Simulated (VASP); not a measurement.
# Ge2Sb2O (P4/mmm) in VASP: notebook

The runs below take Ge2Sb2O through single point, relaxation of cell and atoms, with PBE.

All numbers are computed with VASP 6.6.1; they aren't measurements. Logs are shortened: lines on timing, memory, paths and dates and some standing lists are left out, and cuts for length are marked.

**1. The cell of the first run**

It takes space group P4/mmm (No. 123, tetragonal). Conventional cell: a = 3.402 Å, b = 3.402 Å, c = 9.019 Å, α = 90.00°, β = 90.00°, γ = 90.00°. Within 3.5 Å of Ge (site symmetry 4mm) lie 1 O at 2.52 Å and 8 Sb at 3.12 to 3.48 Å and 4 Ge at 3.40 Å. Sb (site symmetry 4/mmm) has 8 Ge at 3.12 Å and 4 Sb at 3.40 Å within 4.1 Å. Sb (site symmetry 4/mmm) has 4 O at 2.41 Å within 3.2 Å. Within 3.2 Å of O (site symmetry 4/mmm) lie 4 Sb at 2.41 Å and 2 Ge at 2.52 Å.

The cell was generated, and may not be a known phase.

**2. Single point, PBE**

INCAR

```
SYSTEM = Ge2Sb2O
ALGO = Normal
EDIFF = 1E-6
ENCUT = 600
GGA = PE
GGA_COMPAT = .FALSE.
ISIF = 2
ISMEAR = 0
LASPH = .TRUE.
LCHARG = .TRUE.
LELF = .TRUE.
LREAL = .FALSE.
LVHAR = .TRUE.
LWAVE = .FALSE.
NBANDS = 30
NELM = 120
PREC = Accurate
SIGMA = 0.1
```

KPOINTS

```
k-points
0
G
  12 12 4
  0 0 0
```

POSCAR

```
Ge2Sb2O
1.0
    3.4019451364      0.0000000000      0.0000000000
    0.0000000000      3.4019451364      0.0000000000
    0.0000000000      0.0000000000      9.0188371432
Ge Sb O
2 2 1
Direct
    0.5000000000      0.5000000000      0.2204151870
    0.5000000000      0.5000000000      0.7795848130
    0.0000000000      0.0000000000      0.0000000000
    0.0000000000      0.0000000000      0.5000000000
    0.5000000000      0.5000000000      0.5000000000
```

Potentials or basis: VASP PAW PBE potentials, release 64 (Ge_d, Sb, O).

On the command line:

```bash
$ cat potpaw_PBE.64/Ge_d/POTCAR potpaw_PBE.64/Sb/POTCAR potpaw_PBE.64/O/POTCAR > POTCAR
$ mpirun -np 1 vasp_std > vasp.out
```

OUTCAR:

```text
SYSTEM = Ge2Sb2O
   EDIFF = 1E-6
   ENCUT = 600
   GGA = PE
   ISIF = 2
   ISMEAR = 0
   LASPH = .TRUE.
   LREAL = .FALSE.
   NELM = 120
   PREC = Accurate

 ion  position               nearest neighbor table
   1  0.500  0.500  0.220-   3 3.12   3 3.12   3 3.12   3 3.12
   2  0.500  0.500  0.780-   3 3.12   3 3.12   3 3.12   3 3.12
   3  0.000  0.000  0.000-   1 3.12   2 3.12   1 3.12   2 3.12   1 3.12   2 3.12   1 3.12   2 3.12

   4  0.000  0.000  0.500-   5 2.41   5 2.41   5 2.41   5 2.41
   5  0.500  0.500  0.500-   4 2.41   4 2.41   4 2.41   4 2.41

  LATTYP: Found a simple tetragonal cell.
 ALAT       =     3.4019451364
 C/A-ratio  =     2.6510824783

  Lattice vectors:

 A1 = (   3.4019451364,   0.0000000000,   0.0000000000)
 A2 = (   0.0000000000,   3.4019451364,   0.0000000000)
 A3 = (   0.0000000000,   0.0000000000,   9.0188371432)

Analysis of symmetry for initial positions (statically):
=====================================================================
 Subroutine PRICEL returns:
 Original cell was already a primitive cell.

 Routine SETGRP: Setting up the symmetry group for a
 simple tetragonal supercell.

 Subroutine GETGRP returns: Found 16 space group operations
 (whereof 16 operations were pure point group operations)
 out of a pool of 16 trial point group operations.

The static configuration has the point symmetry D_4h.

Analysis of symmetry for dynamics (positions and initial velocities):
=====================================================================
 Subroutine PRICEL returns:
 Original cell was already a primitive cell.

 Routine SETGRP: Setting up the symmetry group for a
 simple tetragonal supercell.

 Subroutine GETGRP returns: Found 16 space group operations
 (whereof 16 operations were pure point group operations)
 out of a pool of 16 trial point group operations.

The dynamic configuration has the point symmetry D_4h.

 Subroutine INISYM returns: Found 16 space group operations
 (whereof 16 operations are pure point group operations),
 and found     1 'primitive' translations

----------------------------------------------------------------------------------------

                                     Primitive cell

  volume of cell :     104.3771

  direct lattice vectors                    reciprocal lattice vectors
     3.401945136  0.000000000  0.000000000     0.293949479  0.000000000  0.000000000
     0.000000000  3.401945136  0.000000000     0.000000000  0.293949479  0.000000000
     0.000000000  0.000000000  9.018837143     0.000000000  0.000000000  0.110879040

  length of vectors
     3.401945136  3.401945136  9.018837143     0.293949479  0.293949479  0.110879040

  position of ions in fractional coordinates (direct lattice)
     0.500000000  0.500000000  0.220415187
     0.500000000  0.500000000  0.779584813
     0.000000000  0.000000000  0.000000000
     0.000000000  0.000000000  0.500000000
     0.500000000  0.500000000  0.500000000

  ion indices of the primitive-cell ions
   primitive index   ion index
                 1           1
                 2           2
                 3           3
                 4           4
                 5           5

----------------------------------------------------------------------------------------

 KPOINTS: k-points

Automatic generation of k-mesh.
 Grid dimensions read from file:
 generate k-points for:   12   12    4

 Generating k-lattice:

  Cartesian coordinates                     Fractional coordinates (reciprocal lattice)
     0.024495790  0.000000000  0.000000000     0.083333333  0.000000000  0.000000000
     0.000000000  0.024495790  0.000000000     0.000000000  0.083333333  0.000000000
     0.000000000  0.000000000  0.027719760     0.000000000  0.000000000  0.250000000

  Length of vectors
     0.024495790  0.024495790  0.027719760

  Shift w.r.t. Gamma in fractional coordinates (k-lattice)
     0.000000000  0.000000000  0.000000000

 Subroutine IBZKPT returns following result:
 ===========================================

 Found     84 irreducible k-points:

 Following reciprocal coordinates:
            Coordinates               Weight
  0.000000  0.000000  0.000000      1.000000
  0.083333  0.000000  0.000000      4.000000
  0.166667  0.000000  0.000000      4.000000
  0.250000  0.000000  0.000000      4.000000
  0.333333  0.000000  0.000000      4.000000
  0.416667  0.000000  0.000000      4.000000
[... 16 lines left out ...]
  0.333333  0.333333  0.000000      4.000000
  0.416667  0.333333  0.000000      8.000000
 [... further k-points ...]
   k-points           NKPTS =     84   k-points in BZ     NKDIM =     84   number of bands    NBANDS=     30
   number of dos      NEDOS =    301   number of ions     NIONS =      5
   total plane-waves  NPLWV =  56448
   dimension x,y,z NGX =    28 NGY =   28 NGZ =   72
   dimension x,y,z NGXF=    56 NGYF=   56 NGZF=  144
   ions per type =               2   2   1
   NGX,Y,Z   is equivalent  to a cutoff of  13.68, 13.68, 13.27 a.u.
   NGXF,Y,Z  is equivalent  to a cutoff of  27.37, 27.37, 26.54 a.u.
 SYSTEM =  Ge2Sb2O
   PREC   = accura    normal or accurate (medium, high low for compatibility)
   ISTART =      0    job   : 0-new  1-cont  2-samecut
   ICHARG =      2    charge: 1-file 2-atom 10-const
   ISPIN  =      1    spin polarized calculation?
   LNONCOLLINEAR =      F non collinear calculations
   LSORBIT =      F    spin-orbit coupling
   LASPH  =      T    aspherical Exc in radial PAW
   ENCUT  =  600.0 eV  44.10 Ry    6.64 a.u.   6.79  6.79 18.01*2*pi/ulx,y,z
   NELM   =    120;   NELMIN=  2; NELMDL= -5     # of ELM steps
   EDIFF  = 0.1E-05   stopping-criterion for ELM
   LREAL  =      F    real-space projection
   EDIFFG = 0.1E-04   stopping-criterion for IOM
   NSW    =      0    number of steps for IOM
   IBRION =     -1    ionic relax: 0-MD 1-quasi-New 2-CG
   NFREE  =      0    steps in history (QN), initial steepest desc. (CG)
   ISIF   =      2    stress and relaxation
   ISYM   =      2    0-nonsym 1-usesym 2-fastsym
   POTIM  = 0.5000    time-step for ionic-motion
   TEBEG  =    0.0;   TEEND  =   0.0 temperature during run
   PSTRESS=    0.0 pullay stress
   NELECT =      44.0000    total number of electrons
   NUPDOWN=      -1.0000    fix difference up-down
   EMIN   =  10.00;   EMAX   =-10.00  energy-range for DOS
   EFERMI =   0.00;   METHOD = LEGACY
   ISMEAR =     0;   SIGMA  =   0.10  broadening in eV -4-tet -1-fermi 0-gaus
   EFERMI_NEDOS =   21; number of points for ismear=-14 and -15
   IALGO  =     38    algorithm
   IMIX   =      4    mixing-type and parameters
     AMIX     =   0.40;   BMIX     =  1.00
     AMIX_MAG =   1.60;   BMIX_MAG =  1.00
  volume/ion in A,a.u.               =      20.88       140.87
  Fermi-wavevector in a.u.,A,eV,Ry     =   1.227507  2.319652 20.500900  1.506774
  Thomas-Fermi vector in A             =   2.362468
   LORBIT       =      0    0 simple, 1 ext, 2 COOP (PROOUT), +10 PAW based schemes
   GGA     = PE    functional components
   LHFCALC =     F    Hartree Fock is set to
   AEXX    =    0.0000 exact exchange contribution
   IVDW    =     0    specifies the selected vdW correction
   LEPSILON=     F    determine dielectric tensor
   LRPA    =     F    only Hartree local field effects (RPA)
 non-spin polarized calculation
 Gauss-broadening in eV      SIGMA  =   0.10
  energy-cutoff  :      600.00
  volume of cell :      104.38
 maximum number of plane-waves:      3524
 NGX is ok and might be reduce to    28

 number of electron      44.0000021 magnetization

 Free energy of the ion-electron system (eV)
  ---------------------------------------------------
  ext. energy  EPLUGINS =         0.00000000
  ---------------------------------------------------
  free energy    TOTEN  =       -21.81196853 eV

  energy without entropy =      -21.80291073  energy(sigma->0) =      -21.80743963

 E-fermi :   7.0364     XC(G=0): -10.4762

 val. band max:        7.0288047881   @ k =   0.5000   0.4167   0.2500
 cond. band min:       7.0608462869   @ k =   0.1667   0.0833   0.2500
 fundamental gap:      0.0320414988
 Fermi energy:         7.0363541753

 k-point     1 :       0.0000    0.0000    0.0000
  band No.  band energies     occupation
      1     -17.9022      2.00000
      2     -17.8969      2.00000
      3     -17.8836      2.00000
      4     -17.8836      2.00000
      5     -17.8825      2.00000
      6     -17.8825      2.00000
[... 22 lines left out ...]
     29      12.5111      0.00000
     30      12.7827      0.00000

 k-point     2 :       0.0833    0.0000    0.0000
  band No.  band energies     occupation
      1     -17.9018      2.00000
      2     -17.8964      2.00000
      3     -17.8843      2.00000
      4     -17.8835      2.00000
      5     -17.8831      2.00000
      6     -17.8825      2.00000
[... 22 lines left out ...]
     29      12.4012      0.00000
     30      12.9119      0.00000

 k-point     3 :       0.1667    0.0000    0.0000
  band No.  band energies     occupation
      1     -17.9006      2.00000
      2     -17.8953      2.00000
      3     -17.8861      2.00000
      4     -17.8848      2.00000
      5     -17.8833      2.00000
      6     -17.8823      2.00000
[... 22 lines left out ...]
     29      11.9869      0.00000
     30      12.8547      0.00000

 k-point     4 :       0.2500    0.0000    0.0000
  band No.  band energies     occupation
      1     -17.8994      2.00000
      2     -17.8942      2.00000
      3     -17.8886      2.00000
      4     -17.8870      2.00000
      5     -17.8831      2.00000
      6     -17.8822      2.00000
[... 616 lines left out ...]
     29      10.7548      0.00000
     30      10.7578      0.00000

 k-point    23 :       0.3333    0.3333    0.0000
  band No.  band energies     occupation
      1     -17.8914      2.00000
      2     -17.8901      2.00000
      3     -17.8897      2.00000
      4     -17.8885      2.00000
      5     -17.8882      2.00000
      6     -17.8862      2.00000
[... 22 lines left out ...]
     29      10.3921      0.00000
     30      11.3253      0.00000

 k-point    24 :       0.4167    0.3333    0.0000
  band No.  band energies     occupation
      1     -17.8916      2.00000
      2     -17.8902      2.00000
      3     -17.8899      2.00000
      4     -17.8896      2.00000
      5     -17.8881      2.00000
      6     -17.8850      2.00000
[... 22 lines left out ...]
     29      10.1564      0.00000
     30      11.1892      0.00000

 [... further k-points ...]

------------------------ aborting loop because EDIFF is reached ----------------------------------------

  FORCE on cell =-STRESS in cart. coord.  units (eV):
  Direction    XX          YY          ZZ          XY          YZ          ZX
  --------------------------------------------------------------------------------------
  -------------------------------------------------------------------------------------
  Total       -0.2621699     -0.2621699     -0.1186213      0.0000000      0.0000000      0.0000000
  in kB       -4.0242799     -4.0242799     -1.8208247      0.0000000      0.0000000      0.0000000
  external PRESSURE =      -3.2897948 kB  Pullay stress =       0.0000000 kB

 VOLUME and BASIS-vectors are now :
 -----------------------------------------------------------------------------
  energy-cutoff  :      600.00
  volume of cell :      104.38
      direct lattice vectors                 reciprocal lattice vectors
     3.401945136  0.000000000  0.000000000     0.293949479  0.000000000  0.000000000
     0.000000000  3.401945136  0.000000000     0.000000000  0.293949479  0.000000000
     0.000000000  0.000000000  9.018837143     0.000000000  0.000000000  0.110879040

 POSITION                                       TOTAL-FORCE (eV/Angst)
 -----------------------------------------------------------------------------------
      1.70097      1.70097      1.98789        -0.000000      0.000000      0.003201
      1.70097      1.70097      7.03095         0.000000     -0.000000     -0.003201
      0.00000      0.00000      0.00000         0.000000     -0.000000     -0.000000
      0.00000      0.00000      4.50942         0.000000     -0.000000     -0.000000
      1.70097      1.70097      4.50942         0.000000     -0.000000     -0.000000
 -----------------------------------------------------------------------------------
    total drift:                                0.000000      0.000000      0.000000

  FREE ENERGIE OF THE ION-ELECTRON SYSTEM (eV)
  ---------------------------------------------------
  free  energy   TOTEN  =       -21.8119685324 eV

  energy  without entropy=      -21.8029107322  energy(sigma->0) =      -21.80743963
```

It took 3.7 min on 1 thread of Oxide Virtual Turin-like, shared host; peak memory 0.4 GiB.

Results:

```yaml
Free_energy: -21.8120 eV
Pressure: -0.3 GPa
Largest_force: 0.003 eV/Å
Band_gap_on_the_k_mesh: zero (bands 22 and 23 overlap by 2.51 eV)
```

Forces in eV/Å, atoms in the order of the input:
```
Ge   0.000  0.000  0.003
Ge   0.000  0.000 -0.003
Sb   0.000  0.000  0.000
Sb   0.000  0.000  0.000
O    0.000  0.000  0.000
```

Levels at points of the mesh, in eV from the Fermi level:
```csv
k point,band 18,band 19,band 20,band 21,band 22,band 23,band 24,band 25,band 26,band 27
"(0.00, 0.00, 0.00)",-5.02,-0.52,0.51,0.51,1.21,1.65,2.70,2.70,4.65,4.65
"(0.50, 0.00, 0.00)",-4.01,-3.66,-1.67,-0.87,-0.47,-0.32,2.21,2.84,3.25,3.64
"(0.50, 0.50, 0.00)",-4.35,-4.35,-3.48,-1.88,-1.88,-1.25,0.09,0.91,0.96,0.96
"(0.00, 0.00, 0.50)",-3.67,-1.31,0.08,0.48,0.48,2.74,2.74,3.47,4.07,4.96
"(0.50, 0.00, 0.50)",-4.01,-3.09,-1.67,-1.32,-1.24,1.89,2.15,2.90,3.17,3.30
"(0.50, 0.50, 0.50)",-4.44,-4.44,-3.94,-1.56,-1.56,-0.55,-0.18,0.59,0.59,1.35
```

Caveat: spin-orbit coupling is left out, which moves the levels of the heavy elements.

(Continued in part 2 of 2.)

The gap in the log of VASP goes by the Fermi energy; the results here count the filled bands.